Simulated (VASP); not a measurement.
The system is Bi.

```xyz
2
Lattice="2.2675 1.3091 3.9380 -2.2675 1.3091 3.9380 0.0000 -2.6183 3.9380" Properties=species:S:1:pos:R:3 pbc="T T T"
Bi    0.0000    0.0000    2.7645
Bi    0.0000    0.0000    9.0495
```

```yaml
Program: VASP 6.6.1
Task: relaxation of volume and atoms at fixed shape
Functional: r2SCAN
Potentials_or_basis: VASP PAW PBE potentials, release 64 (Bi_d)
Cutoff: 600 eV
k_mesh: 6 × 6 × 6
Occupations: methfessel-paxton, width 0.05 eV
Spin: no spin polarisation
```

At the start: pressure 1.3 GPa; volume 35.07 Å³/atom.

**Question.** How do energy, volume and symmetry change on relaxing?

**Answer.** Over 7 steps the energy falls by 5.2 meV/atom and the volume is 36.27 Å³/atom (+3.4 %); space group R-3m (No. 166, to 0.1 Å) before and after.

Step by step:
| step | energy change (eV) | largest force (eV/Å) | pressure (GPa) | volume (Å³) |
| --- | --- | --- | --- | --- |
| 1 | 0.0000 | 0.0535 | 1.26 | 70.14 |
| 2 | -0.0058 | 0.2025 | -0.76 | 72.98 |
| 3 | -0.0074 | 0.1530 | -0.04 | 72.05 |
| 4 | -0.0092 | 0.0970 | -0.02 | 72.22 |
| 5 | -0.0103 | 0.0137 | 0.02 | 72.48 |
| 6 | -0.0104 | 0.0036 | 0.06 | 72.53 |
| 7 | -0.0104 | 0.0065 | 0.04 | 72.54 |

Final structure:
```yaml
crystal:
  lattice:
    - [2.29308, 1.32391, 3.98242]
    - [-2.29308, 1.32391, 3.98242]
    - [0.00000, -2.64782, 3.98242]
  atoms:
    - { symbol: Bi, position: [0.23220, 0.23220, 0.23220] }
    - { symbol: Bi, position: [0.76780, 0.76780, 0.76780] }
```

Caveat: the PAW data sets were made with another functional, which shifts forces and pressure a little.

The r2SCAN cell relaxation behind this (2 atoms in its input) took 30 min (wall time) on one MPI rank of virtual AMD Turin. Launch command: `mpirun -np 1 vasp_std > vasp.out`. The host was shared with other jobs, which can slow a run.
